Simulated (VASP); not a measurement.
TiO: single point with PBEsol

The system is TiO.

```
Ti O
1.0
     0.00000    2.28960    2.28960
     2.28960    0.00000    2.28960
     2.28960    2.28960    0.00000
Ti O
1 1
Direct
  0.00000 0.00000 0.00000
  0.25000 0.25000 0.25000
```

| Quantity | Value |
| --- | --- |
| Program | VASP 6.6.1 |
| Task | single point |
| Functional | PBEsol |
| Potentials or basis | VASP PAW PBE potentials, release 64 (Ti_sv, O) |
| Cutoff | 600 eV |
| k mesh | 9 × 9 × 9 |
| Occupations | fermi-dirac, width 0.05 eV |
| Spin | no spin polarisation |

```
Pressure               : 0.4 GPa
Band gap on the k mesh : zero (bands 9 and 10 overlap by 0.57 eV)
```

Levels at points of the mesh, in eV from the Fermi level:
| k point | band 5 | band 6 | band 7 | band 8 | band 9 | band 10 | band 11 | band 12 | band 13 | band 14 |
| --- | --- | --- | --- | --- | --- | --- | --- | --- | --- | --- |
| (0.00, 0.00, 0.00) | -21.49 | -7.44 | -7.44 | -7.44 | -1.24 | 0.47 | 0.47 | 3.37 | 3.37 | 3.37 |

Wall time 22 s on 1 thread of Intel(R) Xeon(R) Processor (Emerald Rapids), on a shared host, peak memory 0.16 GiB.

Caveat: the PAW data sets were made with another functional, which shifts forces and pressure a little; semilocal functionals often make such compounds metallic where correlation or magnetic order opens a gap, which also shifts bond lengths.
